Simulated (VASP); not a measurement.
# MgBeTe3 (Cm) in VASP: relaxation of cell and atoms with PBE

Aim: the relaxation of cell and atoms of MgBeTe3 with PBE.

Program: VASP 6.6.1. These are calculated values, not measurements. Logs are shortened: lines on timing, memory, paths and dates and some standing lists are left out, and cuts for length are marked.

## 1. The cell of the first run

The structure is monoclinic, space group Cm (No. 8). The conventional cell has a = 7.172 Å, b = 7.160 Å, c = 5.065 Å, α = 90.00°, β = 90.16°, γ = 90.00°. Within 3.3 Å of Mg (site symmetry m) lie 6 Te at 2.53 to 2.54 Å. Within 4.6 Å of Be (site symmetry m) lie 12 Te at 3.51 to 3.67 Å and 8 Mg at 4.33 to 4.44 Å. Within 3.3 Å of Te (site symmetry 1) lie 2 Mg at 2.53 to 2.54 Å. Te (site symmetry m) has 2 Mg at 2.53 Å within 3.3 Å.

The cell was generated, and may not be a known phase.

## 2. Relaxation of cell and atoms, PBE

INCAR

```
SYSTEM = MgBeTe3
PREC = Accurate
ENCUT = 600
EDIFF = 1E-6
ISMEAR = 0
SIGMA = 0.1
LREAL = .False.
LASPH = .True.
NELM = 80
ALGO = Normal
ISIF = 3
LWAVE = .False.
LCHARG = .False.
GGA = PE
IBRION = 2
NSW = 90
EDIFFG = -0.04
```

KPOINTS

```
regular mesh
0
Gamma
  4 4 4
  0 0 0
```

POSCAR

```
MgBeTe3
1.0
    3.5858428100     -3.5798059300      0.0000000000
    3.5858428100      3.5798059300      0.0000000000
   -0.0143165700      0.0000000000      5.0649508700
Mg Be Te
1 1 3
Direct
    0.5014330100      0.5014330100      0.4850949900
    0.0023430000      0.0023430000      0.0014330000
    0.5054529900      0.0001140000      0.4821859900
    0.4937190100      0.4937190100      0.9849569800
    0.0001140000      0.5054529900      0.4821859900
```

Potentials or basis: VASP PAW PBE potentials, release 64 (Mg, Be, Te).

Launch:

```console
$ cat potpaw_PBE.64/Mg/POTCAR potpaw_PBE.64/Be/POTCAR potpaw_PBE.64/Te/POTCAR > POTCAR
$ mpirun -np 1 vasp_std > vasp.out
```

OUTCAR:

```text
SYSTEM = MgBeTe3
   PREC = Accurate
   ENCUT = 600
   EDIFF = 1E-6
   ISMEAR = 0
   LREAL = .False.
   LASPH = .True.
   NELM = 80
   ISIF = 3
   GGA = PE
   IBRION = 2
   NSW = 90
   EDIFFG = -0.04

 ion  position               nearest neighbor table
   1  0.501  0.501  0.485-   3 2.53   5 2.53   4 2.53   4 2.53   3 2.54   5 2.54
   2  0.002  0.002  0.001-
   3  0.505  0.000  0.482-   1 2.53   1 2.54   5 3.54   4 3.55   4 3.57   5 3.59   5 3.59   4 3.59
                             5 3.62   4 3.62
   4  0.494  0.494  0.985-   1 2.53   1 2.53   3 3.55   5 3.55   3 3.57   5 3.57   5 3.59   3 3.59
                             5 3.62   3 3.62
   5  0.000  0.505  0.482-   1 2.53   1 2.54   3 3.54   4 3.55   4 3.57   3 3.59   3 3.59   4 3.59
                             3 3.62   4 3.62

  LATTYP: Found a base centered monoclinic cell.
 ALAT       =     7.1716856200
 B/A-ratio  =     0.9983164683
 C/A-ratio  =     0.7062455568
 COS(beta)  =    -0.0028265847

  Lattice vectors:

 A1 = (   3.5858428100,  -3.5798059300,   0.0000000000)
 A2 = (   3.5858428100,   3.5798059300,   0.0000000000)
 A3 = (  -0.0143165700,   0.0000000000,   5.0649508700)

Analysis of symmetry for initial positions (statically):
=====================================================================
 Subroutine PRICEL returns:
 Original cell was already a primitive cell.

 Routine SETGRP: Setting up the symmetry group for a
 base centered monoclinic supercell.

 Subroutine GETGRP returns: Found  2 space group operations
 (whereof  2 operations were pure point group operations)
 out of a pool of  4 trial point group operations.

The static configuration has the point symmetry C_1h.

Analysis of symmetry for dynamics (positions and initial velocities):
=====================================================================
 Subroutine PRICEL returns:
 Original cell was already a primitive cell.

 Routine SETGRP: Setting up the symmetry group for a
 base centered monoclinic supercell.

 Subroutine GETGRP returns: Found  2 space group operations
 (whereof  2 operations were pure point group operations)
 out of a pool of  4 trial point group operations.

The dynamic configuration has the point symmetry C_1h.

 Subroutine INISYM returns: Found  2 space group operations
 (whereof  2 operations are pure point group operations),
 and found     1 'primitive' translations

----------------------------------------------------------------------------------------

                                     Primitive cell

  volume of cell :     130.0337

  direct lattice vectors                    reciprocal lattice vectors
     3.585842810 -3.579805930  0.000000000     0.139437233 -0.139672376  0.000394133
     3.585842810  3.579805930  0.000000000     0.139437233  0.139672376  0.000394133
    -0.014316570  0.000000000  5.064950870     0.000000000  0.000000000  0.197435281

  length of vectors
     5.066880614  5.066880614  5.064971104     0.197360761  0.197360761  0.197435281

  position of ions in fractional coordinates (direct lattice)
     0.501433010  0.501433010  0.485094990
     0.002343000  0.002343000  0.001433000
     0.505452990  0.000114000  0.482185990
     0.493719010  0.493719010  0.984956980
     0.000114000  0.505452990  0.482185990

  ion indices of the primitive-cell ions
   primitive index   ion index
                 1           1
                 2           2
                 3           3
                 4           4
                 5           5

----------------------------------------------------------------------------------------

 KPOINTS: regular mesh

Automatic generation of k-mesh.
 Grid dimensions read from file:
 generate k-points for:    4    4    4

 Generating k-lattice:

  Cartesian coordinates                     Fractional coordinates (reciprocal lattice)
     0.034859308 -0.034918094  0.000098533     0.250000000  0.000000000  0.000000000
     0.034859308  0.034918094  0.000098533     0.000000000  0.250000000  0.000000000
     0.000000000  0.000000000  0.049358820     0.000000000  0.000000000  0.250000000

  Length of vectors
     0.049340190  0.049340190  0.049358820

  Shift w.r.t. Gamma in fractional coordinates (k-lattice)
     0.000000000  0.000000000  0.000000000

 Subroutine IBZKPT returns following result:
 ===========================================

 Found     24 irreducible k-points:

 Following reciprocal coordinates:
            Coordinates               Weight
  0.000000  0.000000  0.000000      1.000000
  0.250000  0.000000  0.000000      4.000000
  0.500000  0.000000  0.000000      2.000000
  0.250000  0.250000  0.000000      2.000000
  0.500000  0.250000  0.000000      4.000000
 -0.250000  0.250000  0.000000      2.000000
[... 16 lines left out ...]
 -0.250000  0.250000  0.500000      2.000000
  0.500000  0.500000  0.500000      1.000000
   k-points           NKPTS =     24   k-points in BZ     NKDIM =     24   number of bands    NBANDS=     15
   number of dos      NEDOS =    301   number of ions     NIONS =      5
   total plane-waves  NPLWV =  64000
   dimension x,y,z NGX =    40 NGY =   40 NGZ =   40
   dimension x,y,z NGXF=    80 NGYF=   80 NGZF=   80
   ions per type =               1   1   3
   NGX,Y,Z   is equivalent  to a cutoff of  13.12, 13.12, 13.13 a.u.
   NGXF,Y,Z  is equivalent  to a cutoff of  26.25, 26.25, 26.26 a.u.
 SYSTEM =  MgBeTe3
   PREC   = accura    normal or accurate (medium, high low for compatibility)
   ISTART =      0    job   : 0-new  1-cont  2-samecut
   ICHARG =      2    charge: 1-file 2-atom 10-const
   ISPIN  =      1    spin polarized calculation?
   LNONCOLLINEAR =      F non collinear calculations
   LSORBIT =      F    spin-orbit coupling
   LASPH  =      T    aspherical Exc in radial PAW
   ENCUT  =  600.0 eV  44.10 Ry    6.64 a.u.  10.12 10.12 10.12*2*pi/ulx,y,z
   NELM   =     80;   NELMIN=  2; NELMDL= -5     # of ELM steps
   EDIFF  = 0.1E-05   stopping-criterion for ELM
   LREAL  =      F    real-space projection
   EDIFFG = -.4E-01   stopping-criterion for IOM
   NSW    =     90    number of steps for IOM
   IBRION =      2    ionic relax: 0-MD 1-quasi-New 2-CG
   NFREE  =      1    steps in history (QN), initial steepest desc. (CG)
   ISIF   =      3    stress and relaxation
   ISYM   =      2    0-nonsym 1-usesym 2-fastsym
   POTIM  = 0.5000    time-step for ionic-motion
   TEBEG  =    0.0;   TEEND  =   0.0 temperature during run
   PSTRESS=    0.0 pullay stress
   NELECT =      22.0000    total number of electrons
   NUPDOWN=      -1.0000    fix difference up-down
   EMIN   =  10.00;   EMAX   =-10.00  energy-range for DOS
   EFERMI =   0.00;   METHOD = LEGACY
   ISMEAR =     0;   SIGMA  =   0.10  broadening in eV -4-tet -1-fermi 0-gaus
   EFERMI_NEDOS =   21; number of points for ismear=-14 and -15
   IALGO  =     38    algorithm
   IMIX   =      4    mixing-type and parameters
     AMIX     =   0.40;   BMIX     =  1.00
     AMIX_MAG =   1.60;   BMIX_MAG =  1.00
  volume/ion in A,a.u.               =      26.01       175.50
  Fermi-wavevector in a.u.,A,eV,Ry     =   0.905448  1.711049 11.154559  0.819837
  Thomas-Fermi vector in A             =   2.029017
   LORBIT       =      0    0 simple, 1 ext, 2 COOP (PROOUT), +10 PAW based schemes
   GGA     = PE    functional components
   LHFCALC =     F    Hartree Fock is set to
   AEXX    =    0.0000 exact exchange contribution
   IVDW    =     0    specifies the selected vdW correction
   LEPSILON=     F    determine dielectric tensor
   LRPA    =     F    only Hartree local field effects (RPA)
 conjugate gradient relaxation of ions
 non-spin polarized calculation
 Gauss-broadening in eV      SIGMA  =   0.10
  energy-cutoff  :      600.00
  volume of cell :      130.03
 maximum number of plane-waves:      4385
   NGX = 21   NGY = 21   NGZ = 21

--------------------------------------- Ionic step        1  -------------------------------------------

 number of electron      21.9999999 magnetization

 Free energy of the ion-electron system (eV)
  ---------------------------------------------------
  ext. energy  EPLUGINS =         0.00000000
  ---------------------------------------------------
  free energy    TOTEN  =        -9.97281233 eV

  energy without entropy =       -9.94869619  energy(sigma->0) =       -9.96075426

 E-fermi :   5.3738     XC(G=0):  -9.2228

 val. band max:        5.3528572646   @ k =   0.5000   0.0000   0.0000
 cond. band min:       5.4541483362   @ k =   0.5000   0.2500   0.0000
 fundamental gap:      0.1012910716
 Fermi energy:         5.3737603979

 k-point     1 :       0.0000    0.0000    0.0000
  band No.  band energies     occupation
      1      -7.5320      2.00000
      2      -4.7157      2.00000
      3      -4.7152      2.00000
      4       0.5600      2.00000
      5       0.5728      2.00000
      6       0.5736      2.00000
      7       3.5919      2.00000
      8       4.6588      2.00000
      9       4.6649      2.00000
     10       4.6818      2.00000
     11       5.2778      1.82516
     12       5.3067      1.65706
     13       5.3110      1.62527
     14       8.4839      0.00000
     15       9.3906      0.00000
[... 522 lines left out ...]
  FREE ENERGIE OF THE ION-ELECTRON SYSTEM (eV)
  ---------------------------------------------------
  free  energy   TOTEN  =       -10.7650194948 eV

  energy  without entropy=      -10.7304005928  energy(sigma->0) =      -10.74771004

[... ionic steps 4 to 87 ...]

--------------------------------------- Ionic step       88  -------------------------------------------

 number of electron      21.9999999 magnetization

------------------------ aborting loop because EDIFF is reached ----------------------------------------

  FORCE on cell =-STRESS in cart. coord.  units (eV):
  Direction    XX          YY          ZZ          XY          YZ          ZX
  --------------------------------------------------------------------------------------
  -------------------------------------------------------------------------------------
  Total       -0.0082606     -0.1428157     -0.0748345      0.0000000      0.0000000      0.0447820
  in kB       -0.0763796     -1.3205114     -0.6919391      0.0000000      0.0000000      0.4140663
  external PRESSURE =      -0.6962767 kB  Pullay stress =       0.0000000 kB
[... 63 lines left out ...]
  energy  without entropy=      -15.6383183158  energy(sigma->0) =      -15.63840393

--------------------------------------- Ionic step       90  -------------------------------------------

 number of electron      21.9999999 magnetization

 Free energy of the ion-electron system (eV)
  ---------------------------------------------------
  ext. energy  EPLUGINS =         0.00000000
  ---------------------------------------------------
  free energy    TOTEN  =       -15.63850553 eV

  energy without entropy =      -15.63833332  energy(sigma->0) =      -15.63841943

 E-fermi :   2.8788     XC(G=0):  -7.7264

 val. band max:        2.6971421031   @ k =   0.5000   0.0000   0.0000
 cond. band min:       3.0599551431   @ k =  -0.2500   0.2500   0.0000
 fundamental gap:      0.3628130400
 Fermi energy:         2.8787822744

 k-point     1 :       0.0000    0.0000    0.0000
  band No.  band energies     occupation
      1      -9.0606      2.00000
      2      -7.7230      2.00000
      3      -7.1175      2.00000
      4      -1.3988      2.00000
      5      -0.8425      2.00000
      6      -0.3069      2.00000
      7       0.0027      2.00000
      8       0.3850      2.00000
      9       1.1709      2.00000
     10       1.4557      2.00000
     11       2.1631      2.00000
     12       4.0878      0.00000
     13       4.4247      0.00000
     14       5.7454      0.00000
     15       6.1202      0.00000
[... 444 lines left out ...]
  FREE ENERGIE OF THE ION-ELECTRON SYSTEM (eV)
  ---------------------------------------------------
  free  energy   TOTEN  =       -15.6385055324 eV

  energy  without entropy=      -15.6383333237  energy(sigma->0) =      -15.63841943

 reached required accuracy - stopping structural energy minimisation
```

It took 27 min on 1 thread of AMD EPYC 9R45 (Zen 5), shared host; peak memory 0.26 GiB.

Results:

* Free energy: -15.6385 eV
* Relaxed volume: 34.60 Å³/atom
* Relaxed cell: a = 6.053 Å, b = 6.053 Å, c = 4.961 Å, α = 79.53°, β = 79.53°, γ = 97.93°
* Space group after relaxing (to 0.1 Å): Cm (No. 8)
* Energy gained by relaxing: 1133.1 meV/atom
* Ionic steps: 90
* Pressure after relaxing: 0.0 GPa
* Largest force after relaxing: 0.039 eV/Å
* Band gap on the k mesh: 0.36 eV (least direct gap 0.39 eV)

Forces in eV/Å, atoms in the order of the input:
```
Mg  -0.010  0.000 -0.038
Be   0.007  0.000 -0.016
Te   0.012  0.023  0.020
Te  -0.021  0.000  0.013
Te   0.012 -0.023  0.020
```

Step by step:
| step | energy change (eV) | largest force (eV/Å) | pressure (GPa) | volume (Å³) |
| --- | --- | --- | --- | --- |
| 1 | 0.0000 | 0.1654 | 9.90 | 130.03 |
| 4 | -0.7921 | 0.1654 | -0.10 | 161.87 |
| 7 | -0.8686 | 0.3708 | -0.17 | 162.06 |
| 10 | -2.0743 | 1.8652 | 0.17 | 161.12 |
| 13 | -2.0415 | 2.9003 | 2.94 | 159.17 |
| 16 | -2.0876 | 2.7800 | 2.11 | 159.87 |
| 19 | -2.0957 | 2.7660 | 2.15 | 159.99 |
| 22 | -2.1175 | 2.6913 | 2.31 | 160.49 |
| 25 | -2.3099 | 2.2233 | 1.48 | 162.35 |
| 28 | -3.1039 | 0.8259 | -2.88 | 177.47 |
| 31 | -3.7908 | 0.4731 | -1.31 | 165.57 |
| 34 | -3.9591 | 0.8635 | 0.36 | 157.97 |
| 37 | -4.3599 | 0.6921 | 2.52 | 152.01 |
| 40 | -4.5917 | 0.4697 | 0.05 | 164.32 |
| 43 | -4.8510 | 0.6317 | -0.85 | 167.25 |
| 46 | -4.9819 | 0.4097 | -0.17 | 164.59 |
| 49 | -5.1117 | 0.6414 | -0.20 | 162.65 |
| 52 | -5.2871 | 0.5958 | -0.25 | 161.98 |
| 55 | -5.3570 | 0.6760 | -0.18 | 161.54 |
| 58 | -5.4210 | 0.2571 | -0.05 | 160.27 |
| 61 | -5.4822 | 0.4511 | 0.93 | 156.28 |
| 64 | -5.5688 | 0.3243 | -0.14 | 160.65 |
| 67 | -5.6072 | 0.2633 | 0.22 | 161.99 |
| 70 | -5.6244 | 0.1688 | -0.18 | 166.24 |
| 73 | -5.6366 | 0.2453 | 0.48 | 166.93 |
| 76 | -5.6463 | 0.1557 | 0.11 | 168.63 |
| 79 | -5.6510 | 0.1926 | -0.02 | 170.24 |
| 82 | -5.6584 | 0.1395 | 0.03 | 172.25 |
| 85 | -5.6632 | 0.0674 | 0.03 | 172.84 |
| 88 | -5.6652 | 0.0785 | -0.07 | 173.28 |
| 90 | -5.6657 | 0.0390 | -0.01 | 173.01 |

Final structure:
```
Mg Be Te
1.0
     3.94254   -4.56556    0.49892
     3.94254    4.56556    0.49892
     0.76347    0.00000    4.90238
Mg Be Te
1 1 3
Cartesian
  4.3997 0.0000 2.7997
  0.3203 0.0000 0.9221
  6.7327 1.6440 2.6234
  2.6477 0.0000 0.5681
  6.7327 -1.6440 2.6234
```

Caveat: the volume moved by over 15 % at a fixed basis, so the end points are rough; spin-orbit coupling is left out, which moves the levels of the heavy elements. A k mesh can miss the band edges.
